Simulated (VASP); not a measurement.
# Ge in VASP: single point with LDA

Aim: the single point of Ge with LDA.

Program: VASP 6.6.1. These are calculated values, not measurements. Logs are shortened: lines on timing, memory, paths and dates and some standing lists are left out, and cuts for length are marked.

## 1. The cell of the first run

The cell holds a slab with vacuum, 6 atoms: a = 3.975 Å, b = 5.622 Å, c = 19.975 Å, α = 90.00°, β = 90.00°, γ = 90.00°.

## 2. Single point, LDA

INCAR

```
PREC = Accurate
ENCUT = 520
EDIFF = 1E-6
ISMEAR = -1
SIGMA = 0.02
LREAL = F
LASPH = T
NELM = 100
ALGO = Normal
ISIF = 2
LWAVE = F
LCHARG = F
LDIPOL = T
IDIPOL = 3
DIPOL = 0.5 0.5 0.500
GGA = CA
NBANDS = 51
```

KPOINTS

```
Automatic mesh
0
Gamma
  8 6 1
```

POSCAR

```
Ge
1.0
    3.9751430018      0.0000000000      0.0000000000
    0.0000000000      5.6217011455      0.0000000000
    0.0000000000      0.0000000000     19.9751000000
Ge
6
Direct
    0.7500000000      0.1187605025      0.4032256546
    0.2500000000      0.8812394975      0.4032256546
    0.2500000000      0.6230132001      0.5000000002
    0.7500000000      0.3769867999      0.5000000002
    0.7500000000      0.1187605026      0.5967743452
    0.2500000000      0.8812394974      0.5967743452
```

Potentials or basis: VASP PAW LDA potentials, release 64 (Ge_d).

Run with:

```console
cat potpaw_LDA.64/Ge_d/POTCAR > POTCAR
mpirun -np 1 vasp_std > vasp.out
```

OUTCAR:

```text
PREC = Accurate
   ENCUT = 520
   EDIFF = 1E-6
   ISMEAR = -1
   LREAL = F
   LASPH = T
   NELM = 100
   ISIF = 2
   GGA = CA

 ion  position               nearest neighbor table
   1  0.750  0.119  0.403-   2 2.39   2 2.39   4 2.42
   2  0.250  0.881  0.403-   1 2.39   1 2.39   3 2.42
   3  0.250  0.623  0.500-   6 2.42   2 2.42   4 2.42   4 2.42
   4  0.750  0.377  0.500-   5 2.42   1 2.42   3 2.42   3 2.42
   5  0.750  0.119  0.597-   6 2.39   6 2.39   4 2.42
   6  0.250  0.881  0.597-   5 2.39   5 2.39   3 2.42

  LATTYP: Found a simple orthorhombic cell.
 ALAT       =     3.9751430018
 B/A-ratio  =     1.4142135624
 C/A-ratio  =     5.0250016140

  Lattice vectors:

 A1 = (   3.9751430018,   0.0000000000,   0.0000000000)
 A2 = (   0.0000000000,   5.6217011455,   0.0000000000)
 A3 = (   0.0000000000,   0.0000000000,  19.9751000000)

Analysis of symmetry for initial positions (statically):
=====================================================================
 Subroutine PRICEL returns:
 Original cell was already a primitive cell.

 Routine SETGRP: Setting up the symmetry group for a
 simple orthorhombic supercell.

 Subroutine GETGRP returns: Found  8 space group operations
 (whereof  4 operations were pure point group operations)
 out of a pool of  8 trial point group operations.

The static configuration has the point symmetry C_2h.
 The point group associated with its full space group is D_2h.

Analysis of symmetry for dynamics (positions and initial velocities):
=====================================================================
 Subroutine PRICEL returns:
 Original cell was already a primitive cell.

 Routine SETGRP: Setting up the symmetry group for a
 simple orthorhombic supercell.

 Subroutine GETGRP returns: Found  8 space group operations
 (whereof  4 operations were pure point group operations)
 out of a pool of  8 trial point group operations.

The dynamic configuration has the point symmetry C_2h.
 The point group associated with its full space group is D_2h.

 Subroutine INISYM returns: Found  8 space group operations
 (whereof  4 operations are pure point group operations),
 and found     1 'primitive' translations

----------------------------------------------------------------------------------------

                                     Primitive cell

  volume of cell :     446.3849

  direct lattice vectors                    reciprocal lattice vectors
     3.975143002  0.000000000  0.000000000     0.251563277  0.000000000  0.000000000
     0.000000000  5.621701146  0.000000000     0.000000000  0.177882099  0.000000000
     0.000000000  0.000000000 19.975100000     0.000000000  0.000000000  0.050062328

  length of vectors
     3.975143002  5.621701146 19.975100000     0.251563277  0.177882099  0.050062328

  position of ions in fractional coordinates (direct lattice)
     0.750000000  0.118760503  0.403225655
     0.250000000  0.881239497  0.403225655
     0.250000000  0.623013200  0.500000000
     0.750000000  0.376986800  0.500000000
     0.750000000  0.118760503  0.596774345
     0.250000000  0.881239497  0.596774345

  ion indices of the primitive-cell ions
   primitive index   ion index
                 1           1
                 2           2
                 3           3
                 4           4
                 5           5
                 6           6

----------------------------------------------------------------------------------------

 KPOINTS: Automatic mesh

Automatic generation of k-mesh.
 Grid dimensions read from file:
 generate k-points for:    8    6    1

 Generating k-lattice:

  Cartesian coordinates                     Fractional coordinates (reciprocal lattice)
     0.031445410  0.000000000  0.000000000     0.125000000  0.000000000  0.000000000
     0.000000000  0.029647017  0.000000000     0.000000000  0.166666667  0.000000000
     0.000000000  0.000000000  0.050062328     0.000000000  0.000000000  1.000000000

  Length of vectors
     0.031445410  0.029647017  0.050062328

  Shift w.r.t. Gamma in fractional coordinates (k-lattice)
     0.000000000  0.000000000  0.000000000

 Subroutine IBZKPT returns following result:
 ===========================================

 Found     20 irreducible k-points:

 Following reciprocal coordinates:
            Coordinates               Weight
  0.000000  0.000000  0.000000      1.000000
  0.125000  0.000000  0.000000      2.000000
  0.250000  0.000000  0.000000      2.000000
  0.375000  0.000000  0.000000      2.000000
  0.500000  0.000000  0.000000      1.000000
  0.000000  0.166667  0.000000      2.000000
[... 12 lines left out ...]
  0.375000  0.500000  0.000000      2.000000
  0.500000  0.500000  0.000000      1.000000
   k-points           NKPTS =     20   k-points in BZ     NKDIM =     20   number of bands    NBANDS=     51
   number of dos      NEDOS =    301   number of ions     NIONS =      6
   total plane-waves  NPLWV = 189000
   dimension x,y,z NGX =    30 NGY =   42 NGZ =  150
   dimension x,y,z NGXF=    60 NGYF=   84 NGZF=  300
   ions per type =               6
   NGX,Y,Z   is equivalent  to a cutoff of  12.55, 12.42, 12.48 a.u.
   NGXF,Y,Z  is equivalent  to a cutoff of  25.09, 24.84, 24.97 a.u.
 SYSTEM =  unknown system
   PREC   = accura    normal or accurate (medium, high low for compatibility)
   ISTART =      0    job   : 0-new  1-cont  2-samecut
   ICHARG =      2    charge: 1-file 2-atom 10-const
   ISPIN  =      1    spin polarized calculation?
   LNONCOLLINEAR =      F non collinear calculations
   LSORBIT =      F    spin-orbit coupling
   LASPH  =      T    aspherical Exc in radial PAW
   ENCUT  =  520.0 eV  38.22 Ry    6.18 a.u.   7.39 10.45 37.14*2*pi/ulx,y,z
   NELM   =    100;   NELMIN=  2; NELMDL= -5     # of ELM steps
   EDIFF  = 0.1E-05   stopping-criterion for ELM
   LREAL  =      F    real-space projection
   EDIFFG = 0.1E-04   stopping-criterion for IOM
   NSW    =      0    number of steps for IOM
   IBRION =     -1    ionic relax: 0-MD 1-quasi-New 2-CG
   NFREE  =      0    steps in history (QN), initial steepest desc. (CG)
   ISIF   =      2    stress and relaxation
   ISYM   =      2    0-nonsym 1-usesym 2-fastsym
   POTIM  = 0.5000    time-step for ionic-motion
   TEBEG  =    0.0;   TEEND  =   0.0 temperature during run
   PSTRESS=    0.0 pullay stress
   NELECT =      84.0000    total number of electrons
   NUPDOWN=      -1.0000    fix difference up-down
   EMIN   =  10.00;   EMAX   =-10.00  energy-range for DOS
   EFERMI =   0.00;   METHOD = LEGACY
   ISMEAR =    -1;   SIGMA  =   0.02  broadening in eV -4-tet -1-fermi 0-gaus
   EFERMI_NEDOS =   21; number of points for ismear=-14 and -15
   IALGO  =     38    algorithm
   IMIX   =      4    mixing-type and parameters
     AMIX     =   0.40;   BMIX     =  1.00
     AMIX_MAG =   1.60;   BMIX_MAG =  1.00
  volume/ion in A,a.u.               =      74.40       502.06
  Fermi-wavevector in a.u.,A,eV,Ry     =   0.938134  1.772816 11.974419  0.880095
  Thomas-Fermi vector in A             =   2.065315
   LORBIT       =      0    0 simple, 1 ext, 2 COOP (PROOUT), +10 PAW based schemes
   GGA     = CA    functional components
   LHFCALC =     F    Hartree Fock is set to
   AEXX    =    0.0000 exact exchange contribution
   IVDW    =     0    specifies the selected vdW correction
   LEPSILON=     F    determine dielectric tensor
   LRPA    =     F    only Hartree local field effects (RPA)
 non-spin polarized calculation
  energy-cutoff  :      520.00
  volume of cell :      446.38
 maximum number of plane-waves:     12053
 NGX is ok and might be reduce to    30

 dipolmoment           0.000000      0.000000     -0.000000 electrons x Angstroem

 number of electron      83.9999938 magnetization

 dipolmoment           0.000000      0.000000      0.000000 electrons x Angstroem

 Free energy of the ion-electron system (eV)
  ---------------------------------------------------
  ext. energy  EPLUGINS =         0.00000000
  ---------------------------------------------------
  free energy    TOTEN  =       -27.54659644 eV

  energy without entropy =      -27.53985180  energy(sigma->0) =      -27.54322412

 E-fermi :  -2.0083     XC(G=0):  -3.9199

 val. band max:       -2.0130188831   @ k =   0.2500   0.3333   0.0000
 cond. band min:      -2.0037381819   @ k =   0.1250   0.3333   0.0000
 fundamental gap:      0.0092807012
 Fermi energy:        -2.0083274973

 k-point     1 :       0.0000    0.0000    0.0000
  band No.  band energies     occupation
      1     -26.7568      2.00000
      2     -26.7524      2.00000
      3     -26.7421      2.00000
      4     -26.7034      2.00000
      5     -26.6893      2.00000
      6     -26.6541      2.00000
[... 43 lines left out ...]
     50       2.4452      0.00000
     51       2.4864      0.00000

 k-point     2 :       0.1250    0.0000    0.0000
  band No.  band energies     occupation
      1     -26.7564      2.00000
      2     -26.7521      2.00000
      3     -26.7486      2.00000
      4     -26.7125      2.00000
      5     -26.6842      2.00000
      6     -26.6463      2.00000
[... 43 lines left out ...]
     50       2.0526      0.00000
     51       2.6052      0.00000

 k-point     3 :       0.2500    0.0000    0.0000
  band No.  band energies     occupation
      1     -26.7575      2.00000
      2     -26.7551      2.00000
      3     -26.7519      2.00000
      4     -26.7265      2.00000
      5     -26.6770      2.00000
      6     -26.6446      2.00000
[... 43 lines left out ...]
     50       2.7251      0.00000
     51       3.0369      0.00000
[... 811 lines left out ...]
 k-point    19 :       0.3750    0.5000    0.0000
  band No.  band energies     occupation
      1     -26.7609      2.00000
      2     -26.7546      2.00000
      3     -26.7484      2.00000
      4     -26.7479      2.00000
      5     -26.6420      2.00000
      6     -26.6398      2.00000
[... 43 lines left out ...]
     50       3.2184      0.00000
     51       3.3013      0.00000

 k-point    20 :       0.5000    0.5000    0.0000
  band No.  band energies     occupation
      1     -26.7586      2.00000
      2     -26.7586      2.00000
      3     -26.7503      2.00000
      4     -26.7503      2.00000
      5     -26.6356      2.00000
      6     -26.6356      2.00000
[... 43 lines left out ...]
     50       2.7757      0.00000
     51       3.8698      0.00000

------------------------ aborting loop because EDIFF is reached ----------------------------------------

 vacuum level on the upper side and lower side of the slab       (xc-potential included)        -0.155        -0.155

  FORCE on cell =-STRESS in cart. coord.  units (eV):
  Direction    XX          YY          ZZ          XY          YZ          ZX
  --------------------------------------------------------------------------------------
  -------------------------------------------------------------------------------------
  Total        0.6473854      1.2727288      0.0122961      0.0000000      0.0000000      0.0000000
  in kB        2.3236141      4.5681144      0.0441334      0.0000000      0.0000000      0.0000000
  external PRESSURE =       2.3119539 kB  Pullay stress =       0.0000000 kB

 VOLUME and BASIS-vectors are now :
 -----------------------------------------------------------------------------
  energy-cutoff  :      520.00
  volume of cell :      446.38
      direct lattice vectors                 reciprocal lattice vectors
     3.975143002  0.000000000  0.000000000     0.251563277  0.000000000  0.000000000
     0.000000000  5.621701146  0.000000000     0.000000000  0.177882099  0.000000000
     0.000000000  0.000000000 19.975100000     0.000000000  0.000000000  0.050062328

 POSITION                                       TOTAL-FORCE (eV/Angst)
 -----------------------------------------------------------------------------------
      2.98136      0.66764      8.05447         0.000000      0.009340     -0.012624
      0.99379      4.95407      8.05447         0.000000     -0.009340     -0.012624
      0.99379      3.50239      9.98755         0.000000      0.007014      0.000000
      2.98136      2.11931      9.98755         0.000000     -0.007014      0.000000
      2.98136      0.66764     11.92063         0.000000      0.009340      0.012624
      0.99379      4.95407     11.92063         0.000000     -0.009340      0.012624
 -----------------------------------------------------------------------------------
    total drift:                                0.000000     -0.000000     -0.000000

  FREE ENERGIE OF THE ION-ELECTRON SYSTEM (eV)
  ---------------------------------------------------
  free  energy   TOTEN  =       -27.5465964379 eV

  energy  without entropy=      -27.5398517961  energy(sigma->0) =      -27.54322412

 vacuum level on the upper side and lower side of the slab         2.652         2.652
```

It took 13 min on 1 thread of Intel Xeon (Emerald Rapids), shared host; peak memory 0.54 GiB.

Results:

* Free energy: -27.5466 eV
* Largest force: 0.016 eV/Å
* Band gap on the k mesh: zero (bands 42 and 43 overlap by 0.31 eV)

Forces in eV/Å, atoms in the order of the input:
```
Ge   0.000  0.009 -0.013
Ge   0.000 -0.009 -0.013
Ge   0.000  0.007  0.000
Ge   0.000 -0.007  0.000
Ge   0.000  0.009  0.013
Ge   0.000 -0.009  0.013
```

Levels at points of the mesh, in eV from the Fermi level:
```csv
k point,band 39,band 40,band 41,band 42,band 43,band 44,band 45,band 46
"(0.00, 0.00, 0.00)",-1.73,-1.21,-0.73,-0.14,0.48,1.30,1.90,2.29
"(0.50, 0.00, 0.00)",-2.37,-2.37,-0.86,-0.86,0.42,0.42,2.23,2.23
"(0.00, 0.50, 0.00)",-1.54,-1.15,-0.98,-0.40,0.07,0.50,1.82,2.01
"(0.50, 0.50, 0.00)",-2.58,-2.58,-0.85,-0.85,0.61,0.61,3.08,3.08
```
